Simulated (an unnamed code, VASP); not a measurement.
# Mg16O15 in VASP and in the unnamed code

```
CELL_PARAMETERS angstrom
-4.25361 4.25361 4.25361
4.25361 -4.25361 4.25361
4.25361 4.25361 -4.25361
ATOMIC_POSITIONS crystal
Mg 0.99998 0.99899 0.99874
Mg 0.99975 0.24877 0.74839
Mg 0.00004 0.49900 0.49858
Mg 0.00004 0.74919 0.24853
Mg 0.25007 0.99919 0.74899
Mg 0.24883 0.24779 0.49888
Mg 0.24884 0.49917 0.24734
Mg 0.25006 0.74874 0.99839
Mg 0.50012 0.99912 0.49880
Mg 0.50020 0.24804 0.24770
Mg 0.50017 0.49902 0.99839
Mg 0.50005 0.75014 0.74960
Mg 0.74991 0.99892 0.24859
Mg 0.75008 0.24918 0.99871
Mg 0.75094 0.49911 0.74944
Mg 0.75122 0.74993 0.49855
O 0.00018 0.99912 0.49884
O 0.99851 0.24833 0.24794
O 0.99990 0.49908 0.99840
O 0.00197 0.75007 0.74965
O 0.24928 0.99747 0.24792
O 0.24939 0.24860 0.99742
O 0.24918 0.49889 0.74934
O 0.24939 0.75000 0.49868
O 0.50014 0.99908 0.99882
O 0.50003 0.24835 0.74986
O 0.49994 0.74960 0.24761
O 0.75090 0.00085 0.74950
O 0.75089 0.24811 0.49859
O 0.75112 0.49931 0.24788
O 0.75099 0.75020 0.00058
```

Alike in both runs: task single point; functional PBE; k mesh 1 × 1 × 1; occupations fermi-dirac, width 0.01 eV; no spin polarisation.

```csv
,VASP,unnamed code
version,VASP 6.6.1,unnamed code
potentials or method,"VASP PAW PBE potentials, release 64 (Mg, O)",plane-wave PAW DFT
plane-wave cutoff (eV),520,420
valence electrons in the cell,122,250
```

|  | VASP | unnamed code | unnamed code less VASP |
| --- | --- | --- | --- |
| gap on the k mesh at the Fermi level (eV) | 3.81 | 3.80 | -0.006 |
| rms of the force components (eV/Å) | 0.140 | 0.136 | -0.0038 |

Atom by atom the forces differ by 0.004 eV/Å (rms over components). VASP's potentials hold 122 valence electrons a cell and the unnamed code's 250, so a difference there can come from the potentials and not from the codes.

Run times:

|  | VASP | unnamed code |
| --- | --- | --- |
| wall time | not given | 2.2 s |
| run on | 1 core | 2 threads |
| processor | Intel Xeon 8259CL | AMD EPYC 7R13 (Zen 3) |
| GPUs | none | 1 NVIDIA H100 GPU |
| launch command | `mpirun -np 1 vasp_gam > vasp.out` | not recorded |

Each time is that of a single run on a host shared with other jobs, which can slow it. A time includes anything else that the run computed. The unnamed code was a development build. These times show the scale of the cost.
